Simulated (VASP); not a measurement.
# PrHRh3 (R3m) in VASP: notebook

Runs on PrHRh3. Level: PBE. Tasks: single point.

All numbers are computed with VASP 6.6.1; they aren't measurements. Logs are shortened: lines on timing, memory, paths and dates and some standing lists are left out, and cuts for length are marked.

### Step 1. The cell of the first run

It takes space group R3m (No. 160, trigonal). The conventional cell has a = 5.898 Å, b = 5.898 Å, c = 7.236 Å, α = 90.00°, β = 90.00°, γ = 120.00°. Pr (site symmetry 3m) has 12 Rh at 2.95 to 2.96 Å and 7 H at 3.22 to 3.76 Å within 3.9 Å. H (site symmetry 3m) has 6 Rh at 1.91 to 2.32 Å within 2.5 Å. Rh (site symmetry m) has 2 H at 1.91 to 2.32 Å within 2.5 Å.

### Step 2. Single point, PBE

The input, INCAR:

```
ALGO = Normal
EDIFF = 1E-7
ENCUT = 520
GGA = PE
ISIF = 2
ISMEAR = 0
LASPH = True
LCHARG = True
LELF = True
LREAL = False
LVHAR = True
LWAVE = False
NBANDS = 38
NELM = 100
PREC = Accurate
SIGMA = 0.2
```

The input, KPOINTS:

```
k-points
0
Gamma
  4 4 4
```

The input, POSCAR:

```
PrHRh3
1.0
    2.9492327490      1.7027403229      2.4121311755
   -2.9492327490      1.7027403229      2.4121311755
    0.0000000000     -3.4054806418      2.4121311784
Pr H Rh
1 1 3
Direct
   -0.0008951542     -0.0008951542     -0.0008951542
    0.5540236769      0.5540236769      0.5540236769
    0.4980833605      0.0043705763      0.4980833605
    0.4980833605      0.4980833605      0.0043705763
    0.0043705763      0.4980833605      0.4980833605
```

Potentials or basis: VASP PAW PBE potentials, release 64 (Pr, H, Rh_pv).

On the command line:

```sh
$ cat potpaw_PBE.64/Pr/POTCAR potpaw_PBE.64/H/POTCAR potpaw_PBE.64/Rh_pv/POTCAR > POTCAR
$ mpirun -np 1 vasp_std > vasp.out
```

OUTCAR:

```text
EDIFF = 1E-7
   ENCUT = 520
   GGA = PE
   ISIF = 2
   ISMEAR = 0
   LASPH = True
   LREAL = False
   NELM = 100
   PREC = Accurate

 ion  position               nearest neighbor table
   1  0.999  0.999  0.999-   4 2.95   3 2.95   5 2.95   4 2.95   4 2.95   3 2.95   5 2.95   3 2.95
                             5 2.95   4 2.96   3 2.96   5 2.96
   2  0.554  0.554  0.554-   3 1.91   5 1.91   4 1.91
   3  0.498  0.004  0.498-   2 1.91   5 2.91   4 2.91   1 2.95   1 2.95   1 2.95   5 2.95   5 2.95
                             4 2.95   4 2.95   1 2.96   5 2.99   4 2.99
   4  0.498  0.498  0.004-   2 1.91   3 2.91   5 2.91   1 2.95   1 2.95   1 2.95   5 2.95   3 2.95
                             3 2.95   5 2.95   1 2.96   5 2.99   3 2.99
   5  0.004  0.498  0.498-   2 1.91   3 2.91   4 2.91   1 2.95   1 2.95   1 2.95   3 2.95   3 2.95
                             4 2.95   4 2.95   1 2.96   3 2.99   4 2.99

  LATTYP: Found a trigonal (rhomboedric) cell.
 ALAT       =     4.1732092235
 COS(alpha) =     0.0011327501

  Lattice vectors:

 A1 = (   2.9492327490,   1.7027403229,   2.4121311755)
 A2 = (  -2.9492327490,   1.7027403229,   2.4121311755)
 A3 = (   0.0000000000,  -3.4054806418,   2.4121311784)

Analysis of symmetry for initial positions (statically):
=====================================================================
 Subroutine PRICEL returns:
 Original cell was already a primitive cell.

 Routine SETGRP: Setting up the symmetry group for a
 trigonal (rhombohedral) supercell.

 Subroutine GETGRP returns: Found  6 space group operations
 (whereof  6 operations were pure point group operations)
 out of a pool of 12 trial point group operations.

The static configuration has the point symmetry C_3v.

Analysis of symmetry for dynamics (positions and initial velocities):
=====================================================================
 Subroutine PRICEL returns:
 Original cell was already a primitive cell.

 Routine SETGRP: Setting up the symmetry group for a
 trigonal (rhombohedral) supercell.

 Subroutine GETGRP returns: Found  6 space group operations
 (whereof  6 operations were pure point group operations)
 out of a pool of 12 trial point group operations.

The dynamic configuration has the point symmetry C_3v.

 Subroutine INISYM returns: Found  6 space group operations
 (whereof  6 operations are pure point group operations),
 and found     1 'primitive' translations

----------------------------------------------------------------------------------------

                                     Primitive cell

  volume of cell :      72.6791

  direct lattice vectors                    reciprocal lattice vectors
     2.949232749  1.702740323  2.412131175     0.169535619  0.097881435  0.138190384
    -2.949232749  1.702740323  2.412131175    -0.169535619  0.097881435  0.138190384
     0.000000000 -3.405480642  2.412131178     0.000000000 -0.195762871  0.138190384

  length of vectors
     4.173209223  4.173209223  4.173209224     0.239624047  0.239624047  0.239624047

  position of ions in fractional coordinates (direct lattice)
     0.999104846  0.999104846  0.999104846
     0.554023677  0.554023677  0.554023677
     0.498083360  0.004370576  0.498083360
     0.498083360  0.498083360  0.004370576
     0.004370576  0.498083360  0.498083360

  ion indices of the primitive-cell ions
   primitive index   ion index
                 1           1
                 2           2
                 3           3
                 4           4
                 5           5

----------------------------------------------------------------------------------------

 KPOINTS: k-points

Automatic generation of k-mesh.
 Grid dimensions read from file:
 generate k-points for:    4    4    4

 Generating k-lattice:

  Cartesian coordinates                     Fractional coordinates (reciprocal lattice)
     0.042383905  0.024470359  0.034547596     0.250000000  0.000000000  0.000000000
    -0.042383905  0.024470359  0.034547596     0.000000000  0.250000000  0.000000000
     0.000000000 -0.048940718  0.034547596     0.000000000  0.000000000  0.250000000

  Length of vectors
     0.059906012  0.059906012  0.059906012

  Shift w.r.t. Gamma in fractional coordinates (k-lattice)
     0.000000000  0.000000000  0.000000000

 Subroutine IBZKPT returns following result:
 ===========================================

 Found     13 irreducible k-points:

 Following reciprocal coordinates:
            Coordinates               Weight
  0.000000  0.000000  0.000000      1.000000
  0.250000  0.000000  0.000000      6.000000
  0.500000  0.000000  0.000000      3.000000
  0.250000  0.250000  0.000000      6.000000
  0.500000  0.250000  0.000000     12.000000
 -0.250000  0.250000  0.000000      6.000000
  0.500000  0.500000  0.000000      3.000000
  0.250000  0.250000  0.250000      2.000000
  0.500000  0.250000  0.250000      6.000000
 -0.250000  0.250000  0.250000      6.000000
  0.500000  0.500000  0.250000      6.000000
 -0.250000  0.500000  0.250000      6.000000
  0.500000  0.500000  0.500000      1.000000
   k-points           NKPTS =     13   k-points in BZ     NKDIM =     13   number of bands    NBANDS=     38
   number of dos      NEDOS =    301   number of ions     NIONS =      5
   total plane-waves  NPLWV =  32768
   dimension x,y,z NGX =    32 NGY =   32 NGZ =   32
   dimension x,y,z NGXF=    64 NGYF=   64 NGZF=   64
   ions per type =               1   1   3
   NGX,Y,Z   is equivalent  to a cutoff of  12.75, 12.75, 12.75 a.u.
   NGXF,Y,Z  is equivalent  to a cutoff of  25.50, 25.50, 25.50 a.u.
 SYSTEM =  unknown system
   PREC   = accura    normal or accurate (medium, high low for compatibility)
   ISTART =      0    job   : 0-new  1-cont  2-samecut
   ICHARG =      2    charge: 1-file 2-atom 10-const
   ISPIN  =      1    spin polarized calculation?
   LNONCOLLINEAR =      F non collinear calculations
   LSORBIT =      F    spin-orbit coupling
   LASPH  =      T    aspherical Exc in radial PAW
   ENCUT  =  520.0 eV  38.22 Ry    6.18 a.u.   7.76  7.76  7.76*2*pi/ulx,y,z
   NELM   =    100;   NELMIN=  2; NELMDL= -5     # of ELM steps
   EDIFF  = 0.1E-06   stopping-criterion for ELM
   LREAL  =      F    real-space projection
   EDIFFG = 0.1E-05   stopping-criterion for IOM
   NSW    =      0    number of steps for IOM
   IBRION =     -1    ionic relax: 0-MD 1-quasi-New 2-CG
   NFREE  =      0    steps in history (QN), initial steepest desc. (CG)
   ISIF   =      2    stress and relaxation
   ISYM   =      2    0-nonsym 1-usesym 2-fastsym
   POTIM  = 0.5000    time-step for ionic-motion
   TEBEG  =    0.0;   TEEND  =   0.0 temperature during run
   PSTRESS=    0.0 pullay stress
   NELECT =      59.0000    total number of electrons
   NUPDOWN=      -1.0000    fix difference up-down
   EMIN   =  10.00;   EMAX   =-10.00  energy-range for DOS
   EFERMI =   0.00;   METHOD = LEGACY
   ISMEAR =     0;   SIGMA  =   0.20  broadening in eV -4-tet -1-fermi 0-gaus
   EFERMI_NEDOS =   21; number of points for ismear=-14 and -15
   IALGO  =     38    algorithm
   IMIX   =      4    mixing-type and parameters
     AMIX     =   0.40;   BMIX     =  1.00
     AMIX_MAG =   1.60;   BMIX_MAG =  1.00
  volume/ion in A,a.u.               =      14.54        98.09
  Fermi-wavevector in a.u.,A,eV,Ry     =   1.527176  2.885943 31.732393  2.332265
  Thomas-Fermi vector in A             =   2.635108
   LORBIT       =      0    0 simple, 1 ext, 2 COOP (PROOUT), +10 PAW based schemes
   GGA     = PE    functional components
   LHFCALC =     F    Hartree Fock is set to
   AEXX    =    0.0000 exact exchange contribution
   IVDW    =     0    specifies the selected vdW correction
   LEPSILON=     F    determine dielectric tensor
   LRPA    =     F    only Hartree local field effects (RPA)
 non-spin polarized calculation
 Gauss-broadening in eV      SIGMA  =   0.20
  energy-cutoff  :      520.00
  volume of cell :       72.68
 maximum number of plane-waves:      1972
   NGX = 15   NGY = 15   NGZ = 15

 number of electron      59.0000002 magnetization

 Free energy of the ion-electron system (eV)
  ---------------------------------------------------
  ext. energy  EPLUGINS =         0.00000000
  ---------------------------------------------------
  free energy    TOTEN  =       -32.79283374 eV

  energy without entropy =      -32.58370146  energy(sigma->0) =      -32.68826760

 E-fermi :   9.2979     XC(G=0): -12.7034

 val. band max:        9.2167394353   @ k =  -0.2500   0.2500   0.2500
 cond. band min:       9.3068007201   @ k =  -0.2500   0.5000   0.2500
 fundamental gap:      0.0900612849
 Fermi energy:         9.2978800045

 k-point     1 :       0.0000    0.0000    0.0000
  band No.  band energies     occupation
      1     -36.8097      2.00000
      2     -36.7853      2.00000
      3     -36.7853      2.00000
      4     -36.6383      2.00000
      5     -36.6383      2.00000
      6     -36.6332      2.00000
[... 30 lines left out ...]
     37      12.2305      0.00000
     38      13.0872      0.00000

 k-point     2 :       0.2500    0.0000    0.0000
  band No.  band energies     occupation
      1     -36.7927      2.00000
      2     -36.7708      2.00000
      3     -36.7647      2.00000
      4     -36.6451      2.00000
      5     -36.6420      2.00000
      6     -36.6352      2.00000
[... 30 lines left out ...]
     37      10.3736      0.00000
     38      12.4761      0.00000

 k-point     3 :       0.5000    0.0000    0.0000
  band No.  band energies     occupation
      1     -36.7734      2.00000
      2     -36.7526      2.00000
      3     -36.7256      2.00000
      4     -36.6711      2.00000
      5     -36.6516      2.00000
      6     -36.6498      2.00000
[... 30 lines left out ...]
     37       9.8006      0.00038
[... 330 lines left out ...]
 k-point    12 :      -0.2500    0.5000    0.2500
  band No.  band energies     occupation
      1     -36.8332      2.00000
      2     -36.7202      2.00000
      3     -36.7094      2.00000
      4     -36.7005      2.00000
      5     -36.6918      2.00000
      6     -36.6515      2.00000
[... 30 lines left out ...]
     37       9.7875      0.00054
     38      11.9558      0.00000

 k-point    13 :       0.5000    0.5000    0.5000
  band No.  band energies     occupation
      1     -36.8922      2.00000
      2     -36.7369      2.00000
      3     -36.7356      2.00000
      4     -36.7356      2.00000
      5     -36.6388      2.00000
      6     -36.6388      2.00000
[... 30 lines left out ...]
     37      12.1522      0.00000
     38      12.1630      0.00000

------------------------ aborting loop because EDIFF is reached ----------------------------------------

  FORCE on cell =-STRESS in cart. coord.  units (eV):
  Direction    XX          YY          ZZ          XY          YZ          ZX
  --------------------------------------------------------------------------------------
  -------------------------------------------------------------------------------------
  Total       -3.7597304     -3.7597304     -3.8749745      0.0000000     -0.0000000      0.0000000
  in kB      -82.8815074    -82.8815074    -85.4220120      0.0000000     -0.0000000      0.0000000
  external PRESSURE =     -83.7283423 kB  Pullay stress =       0.0000000 kB

 VOLUME and BASIS-vectors are now :
 -----------------------------------------------------------------------------
  energy-cutoff  :      520.00
  volume of cell :       72.68
      direct lattice vectors                 reciprocal lattice vectors
     2.949232749  1.702740323  2.412131175     0.169535619  0.097881435  0.138190384
    -2.949232749  1.702740323  2.412131175    -0.169535619  0.097881435  0.138190384
     0.000000000 -3.405480642  2.412131178     0.000000000 -0.195762871  0.138190384

 POSITION                                       TOTAL-FORCE (eV/Angst)
 -----------------------------------------------------------------------------------
      0.00000      0.00000      7.22992         0.000000      0.000000      0.129003
      0.00000      0.00000      4.00913         0.000000      0.000000      0.036416
      1.45607     -0.84066      2.41343         0.058340     -0.033682     -0.055139
      0.00000      1.68133      2.41343         0.000000      0.067365     -0.055139
     -1.45607     -0.84066      2.41343        -0.058340     -0.033682     -0.055139
 -----------------------------------------------------------------------------------
    total drift:                                0.000000      0.000002     -0.000076

  FREE ENERGIE OF THE ION-ELECTRON SYSTEM (eV)
  ---------------------------------------------------
  free  energy   TOTEN  =       -32.7928337416 eV

  energy  without entropy=      -32.5837014605  energy(sigma->0) =      -32.68826760
```

Run time: 28 s. Hardware: 1 thread of Intel Xeon 6975P-C (Granite Rapids), shared host; peak memory 0.2 GiB.

Results:

```
Free energy   : -32.7928 eV
Pressure      : -8.4 GPa
Largest force : 0.129 eV/Å
```

Forces on the atoms (eV/Å):
```
Pr   0.000  0.000  0.129
H    0.000  0.000  0.036
Rh   0.058 -0.034 -0.055
Rh   0.000  0.067 -0.055
Rh  -0.058 -0.034 -0.055
```

Caveat: the k points lie up to 0.38 Å⁻¹ apart; spin-orbit coupling is left out, which moves the levels of the heavy elements; without U or exact exchange the f levels are misplaced, which can close gaps and shift moments and volumes. Spin polarisation is off, so any magnetic state and its effect on volume and gap are missing.

### Step 3. Single point, PBE (volume scaled by 0.97, then relaxed in part)

The input, INCAR:

```
SYSTEM = PrHRh3
PREC     = Accurate       ! precision mode
ENCUT    = 520            ! plane-wave cutoff, eV
EDIFF    = 1E-6           ! SCF threshold, eV
ISMEAR   = 0              ! smearing method
SIGMA    = 0.1            ! smearing width, eV
LREAL    = .FALSE.        ! projectors in reciprocal space
LASPH    = .TRUE.         ! aspherical terms in the spheres
NELM     = 100            ! most SCF steps
ALGO     = Normal         ! electronic algorithm
ISIF     = 2              ! what is computed and relaxed
LWAVE    = .FALSE.        ! write WAVECAR
LCHARG   = .FALSE.        ! write CHGCAR
GGA      = PE             ! functional
NBANDS   = 38             ! bands
```

The input, KPOINTS:

```
Automatic mesh
0
G
  6 6 6
  0 0 0
```

The input, POSCAR:

```
PrHRh3
1.0
    2.9239938612      1.6881686429      2.3898556900
   -2.9239938612      1.6881686429      2.3898556900
    0.0000000000     -3.3763372857      2.3898556900
Pr H Rh
1 1 3
Direct
    1.0007504772      1.0007504772      1.0007504772
    0.5487167263      0.5487167263      0.5487167263
    0.4996593545      0.0048799074      0.4996593545
    0.4996593545      0.4996593545      0.0048799074
    0.0048799074      0.4996593545      0.4996593545
```

Potentials or basis: VASP PAW PBE potentials, release 64 (Pr, H, Rh_pv).

On the command line:

```sh
$ cat potpaw_PBE.64/Pr/POTCAR potpaw_PBE.64/H/POTCAR potpaw_PBE.64/Rh_pv/POTCAR > POTCAR
$ mpirun -np 1 vasp_std > vasp.out
```

Wall time 49 s (1 thread of Intel Xeon 6975P-C (Granite Rapids), shared host); peak memory 0.23 GiB.

It converged, with:

| Item | Value |
| --- | --- |
| Free energy | -32.7873 eV |
| Pressure | -5.1 GPa |
| Largest force | 0.130 eV/Å |

Forces in eV/Å, atoms in the order of the input:
```
Pr   0.000  0.000  0.130
H    0.000  0.000 -0.007
Rh   0.031 -0.018 -0.041
Rh   0.000  0.035 -0.041
Rh  -0.031 -0.018 -0.041
```

Stress tensor (GPa, compression positive):
```
-5.02  0.00  0.00
 0.00 -5.02  0.00
 0.00  0.00 -5.35
```

Levels at points of the mesh, in eV from the Fermi level:
```tsv
k point	band 25	band 26	band 27	band 28	band 29	band 30	band 31	band 32	band 33	band 34
(0.00, 0.00, 0.00)	-0.74	-0.05	-0.04	-0.04	0.00	0.02	0.02	0.05	0.15	0.45
(0.50, 0.00, 0.00)	-1.57	-1.43	-1.43	-1.16	-0.58	0.21	0.23	0.23	0.37	0.38
(0.50, 0.50, 0.00)	-1.70	-1.68	-1.59	-1.58	-0.98	-0.62	0.13	0.13	0.23	0.25
(0.50, 0.50, 0.50)	-1.56	-1.56	0.01	0.01	0.01	0.04	0.05	0.05	0.07	0.16
```

Caveat: the cell differs from its parent crystal (volume scaled by 0.97, then relaxed in part); spin-orbit coupling is left out, which moves the levels of the heavy elements; without U or exact exchange the f levels are misplaced, which can close gaps and shift moments and volumes.

### Step 4. Single point, PBE

This run uses another cell than the first one, of 14.59 Å³/atom, 1.004 times its volume.

The input, INCAR:

```
PREC     = Accurate       # precision mode
ENCUT    = 520            # plane-wave cutoff, eV
EDIFF    = 1E-6           # SCF threshold, eV
ISMEAR   = 0              # smearing method
SIGMA    = 0.1            # smearing width, eV
LREAL    = F              # projectors in reciprocal space
LASPH    = T              # aspherical terms in the spheres
NELM     = 80             # most SCF steps
ALGO     = Normal         # electronic algorithm
ISIF     = 2              # what is computed and relaxed
LWAVE    = F              # write WAVECAR
LCHARG   = F              # write CHGCAR
GGA      = PE             # functional
NBANDS   = 38             # bands
```

The input, KPOINTS:

```
regular mesh
0
Gamma
  6 6 6
```

The input, POSCAR:

```
PrHRh3
1.0
    2.9531482532      1.7050009389      2.4153627048
   -2.9531482532      1.7050009389      2.4153627048
    0.0000000000     -3.4100018778      2.4153627049
Pr H Rh
1 1 3
Direct
    0.9948584604      0.9948584604      0.9948584604
    0.5696570666      0.5696570666      0.5696570666
    0.4931433376      0.0028636177      0.4931433376
    0.4931433376      0.4931433376      0.0028636177
    0.0028636177      0.4931433376      0.4931433376
```

On the command line:

```sh
$ cat potpaw_PBE.64/Pr/POTCAR potpaw_PBE.64/H/POTCAR potpaw_PBE.64/Rh_pv/POTCAR > POTCAR
$ mpirun -np 1 vasp_std > vasp.out
```

Run time: 52 s. Hardware: 1 thread of Intel Xeon 6975P-C (Granite Rapids), shared host; peak memory 0.24 GiB.

Results (log left out):

```yaml
Free_energy: -32.6878 eV
Pressure: -8.7 GPa
Largest_force: 0.180 eV/Å
```

Forces on the atoms (eV/Å):
```
Pr   0.000  0.000  0.180
H    0.000  0.000 -0.007
Rh   0.049 -0.028 -0.058
Rh   0.000  0.057 -0.058
Rh  -0.049 -0.028 -0.058
```

Stress tensor (GPa, compression positive):
```
-8.46  0.00  0.00
 0.00 -8.46  0.00
 0.00  0.00 -9.19
```

Levels at points of the mesh, in eV from the Fermi level:
| k point | band 25 | band 26 | band 27 | band 28 | band 29 | band 30 | band 31 | band 32 | band 33 | band 34 |
| --- | --- | --- | --- | --- | --- | --- | --- | --- | --- | --- |
| (0.00, 0.00, 0.00) | -0.71 | -0.06 | -0.04 | -0.04 | -0.01 | 0.03 | 0.03 | 0.06 | 0.15 | 0.42 |
| (0.50, 0.00, 0.00) | -1.48 | -1.37 | -1.36 | -1.12 | -0.55 | 0.20 | 0.22 | 0.22 | 0.35 | 0.36 |
| (0.50, 0.50, 0.00) | -1.65 | -1.62 | -1.50 | -1.49 | -0.93 | -0.56 | 0.12 | 0.13 | 0.22 | 0.24 |
| (0.50, 0.50, 0.50) | -1.48 | -1.48 | 0.01 | 0.01 | 0.01 | 0.02 | 0.05 | 0.05 | 0.11 | 0.16 |

Caveat: spin-orbit coupling is left out, which moves the levels of the heavy elements; without U or exact exchange the f levels are misplaced, which can close gaps and shift moments and volumes.

(Part 1 of 2 ends here.)
